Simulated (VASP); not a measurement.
Crystal: SiTe7.

```
Si Te
1.0
     6.26000    0.00000    0.00000
     0.00000    6.26000    0.00000
     0.00000    0.00000    6.26000
Si Te
1 7
Direct
  0.00000 0.00000 0.00000
  0.23000 0.77000 0.77000
  0.77000 0.77000 0.23000
  0.77000 0.23000 0.77000
  0.23000 0.23000 0.23000
  0.50000 0.00000 0.50000
  0.00000 0.50000 0.50000
  0.50000 0.50000 0.00000
```

```yaml
Program: VASP 6.6.1
Task: relaxation of cell and atoms
Functional: PBE
Potentials_or_basis: VASP PAW PBE potentials, release 64 (Si, Te)
Cutoff: 500 eV
k_mesh: 3 × 3 × 3
Occupations: gaussian, width 0.2 eV
Spin: no spin polarisation
```

At the start: pressure 18.6 GPa; volume 30.66 Å³/atom.

Task: How do energy, volume and symmetry change on relaxing?

Result: Over 7 steps the energy falls by 578.7 meV/atom and the volume is 42.15 Å³/atom (+37.4 %); space group P-43m (No. 215, to 0.1 Å) before and after.

The path:
| step | energy change (eV) | largest force (eV/Å) | pressure (GPa) | volume (Å³) |
| --- | --- | --- | --- | --- |
| 1 | 0.0000 | 2.0132 | 18.60 | 245.31 |
| 2 | -3.6740 | 0.6795 | -3.43 | 394.61 |
| 3 | -4.3155 | 0.9461 | -0.22 | 337.07 |
| 4 | -4.3163 | 0.9332 | -0.40 | 339.10 |
| 5 | -4.4669 | 0.7344 | -0.27 | 336.95 |
| 6 | -4.6263 | 0.0168 | 0.31 | 332.15 |
| 7 | -4.6292 | 0.0071 | -0.12 | 337.16 |

Final structure:
```
Si Te
1.0
     6.96007    0.00000    0.00000
     0.00000    6.96007    0.00000
     0.00000    0.00000    6.96007
Si Te
1 7
Direct
  0.00000 0.00000 0.00000
  0.21141 0.78859 0.78859
  0.78859 0.78859 0.21141
  0.78859 0.21141 0.78859
  0.21141 0.21141 0.21141
  0.50000 0.00000 0.50000
  0.00000 0.50000 0.50000
  0.50000 0.50000 0.00000
```

Caveat: the volume moved by over 15 % at a fixed basis, so the end points are rough.

Time and hardware: the PBE cell relaxation behind this (8 atoms in its input) took 6.1 min on one MPI rank of Intel Xeon 8481C. The command was `mpirun -np 1 vasp_std > vasp.out`. The host was shared, so the time is rough.
